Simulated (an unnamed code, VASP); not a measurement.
# KCdCO3F in VASP and in the unnamed code

The input INCAR:

```
PREC     = Accurate       # precision mode
ENCUT    = 700            # plane-wave cutoff, eV
EDIFF    = 1E-7           # SCF threshold, eV
ISMEAR   = 0              # smearing method
SIGMA    = 0.1            # smearing width, eV
LREAL    = False          # projectors in reciprocal space
LASPH    = True           # aspherical terms in the spheres
NELM     = 120            # most SCF steps
ALGO     = Normal         # electronic algorithm
ISIF     = 3              # what is computed and relaxed
LWAVE    = False          # write WAVECAR
LCHARG   = False          # write CHGCAR
GGA      = PE             # functional
IBRION   = 2              # ionic algorithm
NSW      = 100            # ionic steps
EDIFFG   = -0.05          # ionic threshold
GGA_COMPAT= False        
NELMIN   = 4
```

File KPOINTS:

```
Automatic mesh
0
Gamma
  6 6 4
```

POSCAR

```
KCdCO3F
1.0
    5.1324000000      0.0000000000      0.0000000000
   -2.5662000000      4.4447887824      0.0000000000
    0.0000000000      0.0000000000      4.4324000000
K Cd C O F
1 1 1 3 1
Direct
    0.0000000000      0.0000000000      0.0000000000
    0.6666666667      0.3333333333      0.5000000000
    0.3333333333      0.6666666667      0.5000000000
    0.1925000000      0.3850000000      0.5000000000
    0.1925000000      0.8075000000      0.5000000000
    0.6150000000      0.8075000000      0.5000000000
    0.6666666667      0.3333333333      0.0000000000
```

Input for the unnamed code:

```yaml
crystal:
  lattice:
    - [5.1324, 0.0, 0.0]
    - [-2.5662, 4.4447887824, 0.0]
    - [0.0, 0.0, 4.4324]
  atoms:
    - { symbol: K, position: [0.0, 0.0, 0.0] }
    - { symbol: Cd, position: [0.6666666667, 0.3333333333, 0.5] }
    - { symbol: C, position: [0.3333333333, 0.6666666667, 0.5] }
    - { symbol: O, position: [0.1925, 0.385, 0.5] }
    - { symbol: O, position: [0.1925, 0.8075, 0.5] }
    - { symbol: O, position: [0.615, 0.8075, 0.5] }
    - { symbol: F, position: [0.6666666667, 0.3333333333, 0.0] }
basis:
  ecutwfc: 420
kpoints:
  mp_grid: { grid: [6, 6, 4] }
hamiltonian:
  xc: pbe
scf:
  occupations: { method: gaussian, width: 0.1 }
output:
  forces: true
  stress: true
  eigenvalues: true
relax:
  adjacent_minimum: "off"
  f_tol: 0.05
  max_steps: 80
  cell: { stress_tol: 0.5 }
```

Alike in both runs: task relaxation of cell and atoms; functional PBE; k mesh 6 × 6 × 4; occupations gaussian, width 0.1 eV; no spin polarisation.

|  | VASP | unnamed code |
| --- | --- | --- |
| version | VASP 6.6.1 | unnamed code |
| potentials or method | VASP PAW PBE potentials, release 64 (K_sv, Cd_sv_GW, C, O, F) | scalar-relativistic, plane waves, PAW |
| plane-wave cutoff (eV) | 700 | 420 |
| valence electrons in the cell | 58 | 58 |

The unnamed code gave:

* gap on the k mesh at the Fermi level, each at its own relaxed structure (eV): 1.78
* relaxed volume (Å³/atom): 14.61
* relaxed length of the cell vector where the two differ most in proportion (Å): 4.482

Question: Which values does VASP return?

Answer: gap on the k mesh at the Fermi level, each at its own relaxed structure (eV): 1.81; relaxed volume (Å³/atom): 14.54; relaxed length of the cell vector where the two differ most in proportion (Å): 4.472.

Noted on VASP's run: the standard files for N, O and F lose accuracy on very short bonds.

Cost of the runs:

|  | VASP | unnamed code |
| --- | --- | --- |
| wall time | not given | 30 s |
| run on | 1 core | 1 thread |
| processor | Intel Xeon Platinum 8259CL (Skylake/Cascade Lake) | Intel Xeon Platinum 8375C (Ice Lake) |
| launch command | `mpirun -np 1 vasp_std > vasp.out` | `dft run input.yaml --threads 1 --pin off --max-ram 3072MiB --backend cpu --events-out ev --progress --plain --runs-dir out` |

Each run was timed once on a shared host, so it is rough. The unnamed code's time covers its whole relaxation, of 5 steps. The unnamed code was a development build. These times show the scale of the cost.
